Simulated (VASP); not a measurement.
# TiAl (P4/mmm) in VASP: single point with PBE

Aim: the single point of TiAl with PBE.

All numbers are computed with VASP 6.6.1; they aren't measurements. Logs are shortened: lines on timing, memory, paths and dates and some standing lists are left out, and cuts for length are marked.

## Step 1: The cell of the first run

It takes space group P4/mmm (No. 123, tetragonal). The conventional cell has a = 2.824 Å, b = 2.824 Å, c = 3.994 Å, α = 90.00°, β = 90.00°, γ = 90.00°. Ti (site symmetry 4/mmm) has 4 Ti at 2.82 Å and 8 Al at 2.82 Å within 3.7 Å. Al (site symmetry 4/mmm) has 8 Ti at 2.82 Å and 4 Al at 2.82 Å within 3.7 Å.

## Step 2: Single point, PBE, collinear spin

File INCAR:

```
SYSTEM = TiAl
PREC = Accurate
ENCUT = 500
EDIFF = 1E-6
ISMEAR = 0
SIGMA = 0.1
LREAL = .False.
LASPH = .True.
NELM = 200
ALGO = Normal
ISIF = 2
LWAVE = .False.
LCHARG = .True.
ISPIN = 2
MAGMOM = 0.5 0.5 0 0
LORBIT = 11
LMAXMIX = 4
GGA = PE
LELF = .True.
LVHAR = .True.
NBANDS = 27
GGA_COMPAT = .False.
```

File KPOINTS:

```
Automatic mesh
0
Gamma
  2 2 2
  0 0 0
```

File POSCAR:

```
TiAl
1.0
    3.9937770000      0.0000000000      0.0000000000
    0.0000000000      3.9937770000      0.0000000000
    0.0000000000      0.0000000000      3.9937770000
Ti Al
2 2
Direct
    0.0000000000      0.0000000000      0.0000000000
    0.5000000000      0.5000000000      0.0000000000
    0.5000000000      0.0000000000      0.5000000000
    0.0000000000      0.5000000000      0.5000000000
```

Potentials or basis: VASP PAW PBE potentials, release 64 (Ti_sv, Al).

Launch:

```bash
$ cat potpaw_PBE.64/Ti_sv/POTCAR potpaw_PBE.64/Al/POTCAR > POTCAR
$ mpirun -np 1 vasp_std > vasp.out
```

OUTCAR:

```text
SYSTEM = TiAl
   PREC = Accurate
   ENCUT = 500
   EDIFF = 1E-6
   ISMEAR = 0
   LREAL = .False.
   LASPH = .True.
   NELM = 200
   ISIF = 2
   ISPIN = 2
   LORBIT = 11
   GGA = PE

 ion  position               nearest neighbor table
   1  0.000  0.000  0.000-   2 2.82   3 2.82   4 2.82   3 2.82   4 2.82   2 2.82   4 2.82   4 2.82
                             2 2.82   3 2.82   3 2.82   2 2.82
   2  0.500  0.500  0.000-   1 2.82   3 2.82   4 2.82   3 2.82   4 2.82   1 2.82   3 2.82   3 2.82
                             1 2.82   4 2.82   4 2.82   1 2.82
   3  0.500  0.000  0.500-   1 2.82   2 2.82   4 2.82   1 2.82   2 2.82   2 2.82   4 2.82   2 2.82
                             1 2.82   4 2.82   1 2.82   4 2.82
   4  0.000  0.500  0.500-   1 2.82   2 2.82   3 2.82   1 2.82   2 2.82   1 2.82   3 2.82   1 2.82
                             2 2.82   3 2.82   2 2.82   3 2.82

  LATTYP: Found a simple cubic cell.
 ALAT       =     3.9937770000

  Lattice vectors:

 A1 = (   3.9937770000,   0.0000000000,   0.0000000000)
 A2 = (   0.0000000000,   3.9937770000,   0.0000000000)
 A3 = (   0.0000000000,   0.0000000000,   3.9937770000)

Analysis of symmetry for initial positions (statically):
=====================================================================
 Subroutine PRICEL returns following result:

  LATTYP: Found a simple tetragonal cell.
 ALAT       =     2.8240267992
 C/A-ratio  =     1.4142135624

  Lattice vectors:

 A1 = (   1.9968885000,  -1.9968885000,   0.0000000000)
 A2 = (   1.9968885000,   1.9968885000,   0.0000000000)
 A3 = (   0.0000000000,   0.0000000000,   3.9937770000)

   2 primitive cells build up your supercell.

 Routine SETGRP: Setting up the symmetry group for a
 simple cubic supercell.

 Subroutine GETGRP returns: Found 16 space group operations
 (whereof 16 operations were pure point group operations)
 out of a pool of 48 trial point group operations.

The static configuration has the point symmetry D_4h.

Analysis of symmetry for dynamics (positions and initial velocities):
=====================================================================
 Subroutine PRICEL returns following result:

  LATTYP: Found a simple tetragonal cell.
 ALAT       =     2.8240267992
 C/A-ratio  =     1.4142135624

  Lattice vectors:

 A1 = (   1.9968885000,  -1.9968885000,   0.0000000000)
 A2 = (   1.9968885000,   1.9968885000,   0.0000000000)
 A3 = (   0.0000000000,   0.0000000000,   3.9937770000)

   2 primitive cells build up your supercell.

 Routine SETGRP: Setting up the symmetry group for a
 simple cubic supercell.

 Subroutine GETGRP returns: Found 16 space group operations
 (whereof 16 operations were pure point group operations)
 out of a pool of 48 trial point group operations.

The dynamic configuration has the point symmetry D_4h.

Analysis of structural, dynamic, and magnetic symmetry:
=====================================================================
 Subroutine PRICEL returns following result:

  LATTYP: Found a simple tetragonal cell.
 ALAT       =     2.8240267992
 C/A-ratio  =     1.4142135624

  Lattice vectors:

 A1 = (   1.9968885000,  -1.9968885000,   0.0000000000)
 A2 = (   1.9968885000,   1.9968885000,   0.0000000000)
 A3 = (   0.0000000000,   0.0000000000,   3.9937770000)

   2 primitive cells build up your supercell.

 Routine SETGRP: Setting up the symmetry group for a
 simple cubic supercell.

 Subroutine GETGRP returns: Found 16 space group operations
 (whereof 16 operations were pure point group operations)
 out of a pool of 48 trial point group operations.

The overall configuration has the point symmetry D_4h.

 Subroutine INISYM returns: Found 16 space group operations
 (whereof 16 operations are pure point group operations),
 and found     2 'primitive' translations

----------------------------------------------------------------------------------------

                                     Primitive cell

  volume of cell :      31.8509

  direct lattice vectors                    reciprocal lattice vectors
     1.996888500 -1.996888500  0.000000000     0.250389544 -0.250389544  0.000000000
     1.996888500  1.996888500  0.000000000     0.250389544  0.250389544  0.000000000
     0.000000000  0.000000000  3.993777000     0.000000000  0.000000000  0.250389544

  length of vectors
     2.824026799  2.824026799  3.993777000     0.354104288  0.354104288  0.250389544

  position of ions in fractional coordinates (direct lattice)
     0.000000000  0.000000000  0.000000000
     0.500000000  0.500000000  0.500000000

  ion indices of the primitive-cell ions
   primitive index   ion index
                 1           1
                 2           3

----------------------------------------------------------------------------------------

 KPOINTS: Automatic mesh

Automatic generation of k-mesh.
 Grid dimensions read from file:
 generate k-points for:    2    2    2

 Generating k-lattice:

  Cartesian coordinates                     Fractional coordinates (reciprocal lattice)
     0.125194772  0.000000000  0.000000000     0.500000000  0.000000000  0.000000000
     0.000000000  0.125194772  0.000000000     0.000000000  0.500000000  0.000000000
     0.000000000  0.000000000  0.125194772     0.000000000  0.000000000  0.500000000

  Length of vectors
     0.125194772  0.125194772  0.125194772

  Shift w.r.t. Gamma in fractional coordinates (k-lattice)
     0.000000000  0.000000000  0.000000000

 Subroutine IBZKPT returns following result:
 ===========================================

 Found      6 irreducible k-points:

 Following reciprocal coordinates:
            Coordinates               Weight
  0.000000  0.000000  0.000000      1.000000
  0.500000  0.000000  0.000000      2.000000
  0.000000  0.000000  0.500000      1.000000
  0.500000  0.500000  0.000000      1.000000
  0.000000  0.500000  0.500000      2.000000
  0.500000  0.500000  0.500000      1.000000
   k-points           NKPTS =      6   k-points in BZ     NKDIM =      6   number of bands    NBANDS=     27
   number of dos      NEDOS =    301   number of ions     NIONS =      4
   total plane-waves  NPLWV =  27000
   dimension x,y,z NGX =    30 NGY =   30 NGZ =   30
   dimension x,y,z NGXF=    60 NGYF=   60 NGZF=   60
   ions per type =               2   2
   NGX,Y,Z   is equivalent  to a cutoff of  12.49, 12.49, 12.49 a.u.
   NGXF,Y,Z  is equivalent  to a cutoff of  24.98, 24.98, 24.98 a.u.
 SYSTEM =  TiAl
   PREC   = accura    normal or accurate (medium, high low for compatibility)
   ISTART =      0    job   : 0-new  1-cont  2-samecut
   ICHARG =      2    charge: 1-file 2-atom 10-const
   ISPIN  =      2    spin polarized calculation?
   LNONCOLLINEAR =      F non collinear calculations
   LSORBIT =      F    spin-orbit coupling
   LASPH  =      T    aspherical Exc in radial PAW
   ENCUT  =  500.0 eV  36.75 Ry    6.06 a.u.   7.28  7.28  7.28*2*pi/ulx,y,z
   NELM   =    200;   NELMIN=  2; NELMDL= -5     # of ELM steps
   EDIFF  = 0.1E-05   stopping-criterion for ELM
   LREAL  =      F    real-space projection
   EDIFFG = 0.1E-04   stopping-criterion for IOM
   NSW    =      0    number of steps for IOM
   IBRION =     -1    ionic relax: 0-MD 1-quasi-New 2-CG
   NFREE  =      0    steps in history (QN), initial steepest desc. (CG)
   ISIF   =      2    stress and relaxation
   ISYM   =      2    0-nonsym 1-usesym 2-fastsym
   POTIM  = 0.5000    time-step for ionic-motion
   TEBEG  =    0.0;   TEEND  =   0.0 temperature during run
   PSTRESS=    0.0 pullay stress
   NELECT =      30.0000    total number of electrons
   NUPDOWN=      -1.0000    fix difference up-down
   EMIN   =  10.00;   EMAX   =-10.00  energy-range for DOS
   EFERMI =   0.00;   METHOD = LEGACY
   ISMEAR =     0;   SIGMA  =   0.10  broadening in eV -4-tet -1-fermi 0-gaus
   EFERMI_NEDOS =   21; number of points for ismear=-14 and -15
   IALGO  =     38    algorithm
   IMIX   =      4    mixing-type and parameters
     AMIX     =   0.40;   BMIX     =  1.00
     AMIX_MAG =   1.60;   BMIX_MAG =  1.00
  volume/ion in A,a.u.               =      15.93       107.47
  Fermi-wavevector in a.u.,A,eV,Ry     =   1.273693  2.406931 22.072649  1.622294
  Thomas-Fermi vector in A             =   2.406502
   LORBIT       =     11    0 simple, 1 ext, 2 COOP (PROOUT), +10 PAW based schemes
   GGA     = PE    functional components
   LHFCALC =     F    Hartree Fock is set to
   AEXX    =    0.0000 exact exchange contribution
   IVDW    =     0    specifies the selected vdW correction
   LEPSILON=     F    determine dielectric tensor
   LRPA    =     F    only Hartree local field effects (RPA)
 spin polarized calculation
 Gauss-broadening in eV      SIGMA  =   0.10
  energy-cutoff  :      500.00
  volume of cell :       63.70
 maximum number of plane-waves:      1647
 NGX is ok and might be reduce to    30

 number of electron      29.9999995 magnetization       0.8388251

 Free energy of the ion-electron system (eV)
  ---------------------------------------------------
  ext. energy  EPLUGINS =         0.00000000
  ---------------------------------------------------
  free energy    TOTEN  =       -24.05673199 eV

  energy without entropy =      -24.03156258  energy(sigma->0) =      -24.04414728

 E-fermi :   8.3019     XC(G=0): -11.1187

 val. band max:        8.1689697452   @ k =   0.0000   0.0000   0.0000
 cond. band min:       8.3194173950   @ k =   0.0000   0.0000   0.0000
 fundamental gap:      0.1504476497
 Fermi energy:         8.3018595375

 spin component 1

 k-point     1 :       0.0000    0.0000    0.0000
  band No.  band energies     occupation
      1     -48.3050      1.00000
      2     -48.1898      1.00000
      3     -24.7384      1.00000
      4     -24.7384      1.00000
      5     -24.5628      1.00000
      6     -24.4503      1.00000
[... 19 lines left out ...]
     26      14.9432      0.00000
     27      16.8134      0.00000

 k-point     2 :       0.5000    0.0000    0.0000
  band No.  band energies     occupation
      1     -48.2470      1.00000
      2     -48.2470      1.00000
      3     -24.5502      1.00000
      4     -24.5502      1.00000
      5     -24.5356      1.00000
      6     -24.5356      1.00000
[... 109 lines left out ...]
     26      14.3442      0.00000
     27      17.1540      0.00000

 k-point     6 :       0.5000    0.5000    0.5000
  band No.  band energies     occupation
      1     -48.2457      1.00000
      2     -48.2457      1.00000
      3     -24.8029      1.00000
      4     -24.8029      1.00000
      5     -24.5197      1.00000
      6     -24.5197      1.00000
[... 19 lines left out ...]
     26      13.9535      0.00000
     27      20.7701      0.00000
 Fermi energy:         8.3018595375

 spin component 2

 k-point     1 :       0.0000    0.0000    0.0000
  band No.  band energies     occupation
      1     -48.0689      1.00000
      2     -47.9552      1.00000
      3     -24.4864      1.00000
      4     -24.4864      1.00000
      5     -24.3476      1.00000
      6     -24.2359      1.00000
[... 19 lines left out ...]
     26      15.1028      0.00000
     27      16.8968      0.00000

 k-point     2 :       0.5000    0.0000    0.0000
  band No.  band energies     occupation
      1     -48.0117      1.00000
      2     -48.0117      1.00000
      3     -24.3018      1.00000
      4     -24.3018      1.00000
      5     -24.2908      1.00000
      6     -24.2908      1.00000
[... 112 lines left out ...]
 k-point     6 :       0.5000    0.5000    0.5000
  band No.  band energies     occupation
      1     -48.0104      1.00000
      2     -48.0104      1.00000
      3     -24.5517      1.00000
      4     -24.5517      1.00000
      5     -24.3051      1.00000
      6     -24.3051      1.00000
[... 19 lines left out ...]
     26      14.2669      0.00000
     27      20.8340      0.00000

------------------------ aborting loop because EDIFF is reached ----------------------------------------

  FORCE on cell =-STRESS in cart. coord.  units (eV):
  Direction    XX          YY          ZZ          XY          YZ          ZX
  --------------------------------------------------------------------------------------
  -------------------------------------------------------------------------------------
  Total        2.3965062      2.3965062     -0.9328061      0.0000000      0.0000000      0.0000000
  in kB       60.2750664     60.2750664    -23.4612171      0.0000000      0.0000000      0.0000000
  external PRESSURE =      32.3629719 kB  Pullay stress =       0.0000000 kB

 VOLUME and BASIS-vectors are now :
 -----------------------------------------------------------------------------
  energy-cutoff  :      500.00
  volume of cell :       63.70
      direct lattice vectors                 reciprocal lattice vectors
     3.993777000  0.000000000  0.000000000     0.250389544  0.000000000  0.000000000
     0.000000000  3.993777000  0.000000000     0.000000000  0.250389544  0.000000000
     0.000000000  0.000000000  3.993777000     0.000000000  0.000000000  0.250389544

 POSITION                                       TOTAL-FORCE (eV/Angst)
 -----------------------------------------------------------------------------------
      0.00000      0.00000      0.00000        -0.000000      0.000000      0.000000
      1.99689      1.99689      0.00000         0.000000     -0.000000      0.000000
      1.99689      0.00000      1.99689        -0.000000      0.000000     -0.000000
      0.00000      1.99689      1.99689        -0.000000      0.000000     -0.000000
 -----------------------------------------------------------------------------------
    total drift:                                0.000000      0.000000     -0.000000

  FREE ENERGIE OF THE ION-ELECTRON SYSTEM (eV)
  ---------------------------------------------------
  free  energy   TOTEN  =       -24.0567319859 eV

  energy  without entropy=      -24.0315625757  energy(sigma->0) =      -24.04414728

 total charge

# of ion       s       p       d       tot
------------------------------------------
    1        2.205   6.133   1.947  10.285
    2        2.205   6.133   1.947  10.285
    3        0.392   0.434   0.000   0.826
    4        0.392   0.434   0.000   0.826
--------------------------------------------------
tot          5.195  13.133   3.894  22.221

 magnetization (x)

# of ion       s       p       d       tot
------------------------------------------
    1        0.003   0.017   0.248   0.268
    2        0.003   0.017   0.248   0.268
    3       -0.002   0.011   0.000   0.009
    4       -0.002   0.011   0.000   0.009
--------------------------------------------------
tot          0.002   0.055   0.496   0.553
```

It took 20 s on 1 thread of Intel Xeon 8481C, shared host; peak memory 0.19 GiB.

What came out:

| Property | Result |
| --- | --- |
| Free energy | -24.0567 eV |
| Pressure | 3.2 GPa |
| Net moment | 0.84 μB per cell |
| Site moments | Ti +0.27; Al +0.01 μB |
| Valence electrons inside the program's atomic spheres | Ti 10.29; Al 0.83 |

Levels at points of the mesh, in eV from the Fermi level:
Spin up:
```csv
k point,band 14,band 15,band 16,band 17,band 18,band 19
"(0.00, 0.00, 0.00)",-0.35,-0.27,-0.14,-0.14,0.02,2.22
"(0.50, 0.00, 0.00)",-0.73,-0.29,-0.29,0.95,0.95,1.61
"(0.00, 0.00, 0.50)",-0.84,0.88,1.83,1.83,2.01,2.32
"(0.50, 0.50, 0.00)",-1.57,-0.29,-0.29,1.70,1.70,2.57
"(0.00, 0.50, 0.50)",-0.57,0.52,0.52,1.45,1.45,1.69
"(0.50, 0.50, 0.50)",-1.29,-1.09,-1.09,1.60,1.60,1.76
```
Spin down:
```csv
k point,band 10,band 11,band 12,band 13,band 14,band 15,band 16,band 17,band 18,band 19
"(0.00, 0.00, 0.00)",-3.14,-1.57,-0.57,-0.20,-0.20,-0.13,0.09,0.09,0.16,2.43
"(0.50, 0.00, 0.00)",-6.46,-0.73,-0.73,-0.55,-0.55,0.05,0.05,1.17,1.17,1.79
"(0.00, 0.00, 0.50)",-5.04,-2.45,-2.04,-2.04,-0.38,1.09,2.04,2.04,2.05,2.53
"(0.50, 0.50, 0.00)",-4.35,-4.26,-4.26,-1.38,-1.38,0.06,0.06,1.82,1.82,2.80
"(0.00, 0.50, 0.50)",-5.48,-2.79,-2.79,-0.39,-0.39,0.94,0.94,1.61,1.61,1.86
"(0.50, 0.50, 0.50)",-4.67,-2.57,-2.57,-0.96,-0.96,-0.91,-0.91,1.81,1.81,1.88
```

Caveat: the k points lie up to 0.79 Å⁻¹ apart; a moment this small can come from the mesh or the smearing.
